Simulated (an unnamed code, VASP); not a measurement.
# Si2W in VASP and in the unnamed code

INCAR

```
SYSTEM = Si2W
PREC     = Accurate       ! precision mode
ENCUT    = 520            ! plane-wave cutoff, eV
EDIFF    = 1E-6           ! SCF threshold, eV
ISMEAR   = 0              ! smearing method
SIGMA    = 0.15           ! smearing width, eV
LREAL    = .FALSE.        ! projectors in reciprocal space
LASPH    = .TRUE.         ! aspherical terms in the spheres
NELM     = 100            ! most SCF steps
ALGO     = Normal         ! electronic algorithm
ISIF     = 2              ! what is computed and relaxed
LWAVE    = .FALSE.        ! write WAVECAR
LCHARG   = .TRUE.         ! write CHGCAR
GGA      = CA             ! functional
LELF     = .TRUE.         ! ELF
LVHAR    = .TRUE.       
NBANDS   = 18             ! bands
```

Contents of KPOINTS:

```
Automatic mesh
0
G
  18 18 18
  0 0 0
```

The input POSCAR:

```
Si2W
1.0
   -1.5292622200      1.5292622200      4.2161759406
    1.5292622200     -1.5292622200      4.2161759406
    1.5292622200      1.5292622200     -4.2161759406
Si W
2 1
Direct
    0.3561119391      0.3561119391      0.0000000000
    0.6438880609      0.6438880609      0.0000000000
    0.0000000000      0.0000000000      0.0000000000
```

Input for the unnamed code:

```yaml
crystal:
  lattice:
    - [-1.52926222, 1.52926222, 4.2161759406]
    - [1.52926222, -1.52926222, 4.2161759406]
    - [1.52926222, 1.52926222, -4.2161759406]
  atoms:
    - { symbol: Si, position: [0.3561119391, 0.3561119391, 0.0] }
    - { symbol: Si, position: [0.6438880609, 0.6438880609, 0.0] }
    - { symbol: W, position: [0.0, 0.0, 0.0] }
basis:
  ecutwfc: 420
kpoints:
  mp_grid: { grid: [18, 18, 18] }
hamiltonian:
  xc: lda
  pseudopotentials: { kind: paw, paw: { folder: soft_1 } }
scf:
  occupations: { method: gaussian, width: 0.15 }
output:
  forces: true
  stress: true
  eigenvalues: true
```

Alike in both runs: task single point; functional LDA; k mesh 18 × 18 × 18; occupations gaussian, width 0.15 eV; no spin polarisation.

```csv
,VASP,unnamed code
version,VASP 6.6.1,unnamed code
potentials or method,"VASP PAW LDA potentials, release 64 (Si, W_sv)","scalar-relativistic, plane waves, PAW"
plane-wave cutoff (eV),520,420
valence electrons in the cell,22,22
```

```csv
,VASP,unnamed code,unnamed code less VASP
gap on the k mesh at the Fermi level (eV),none,none,-
pressure (GPa),14.0,13.2,-0.77
"traceless stress, the component that is largest in VASP (GPa)",-21.06,-20.78,+0.276
rms of the force components (eV/Å),1.418,1.402,-0.0154
```

The unnamed code warns that its potentials were made for another functional, while VASP's fit it. LDA's correlation is that of Perdew and Zunger in VASP and of Perdew and Wang (1992) in the unnamed code. Atom by atom the forces differ by 0.015 eV/Å (rms over components). A gap of «none» marks a metal or a gap that the smearing closes.

Spin-orbit coupling is off throughout.

Time and hardware:

|  | VASP | unnamed code |
| --- | --- | --- |
| wall time | not given | 16 s |
| run on | 1 core | 2 threads |
| processor | Intel Xeon 8259CL | Arm Neoverse N1 |
| launch command | `mpirun -np 1 vasp_std > vasp.out` | `dft run input.yaml --threads 2 --pin off --max-ram 4096MiB --backend cpu --events-out ev --progress --plain --runs-dir out` |

Each time is that of a single run on a shared host, so it is rough. A time includes anything else that the run computed. The unnamed code was a development build.
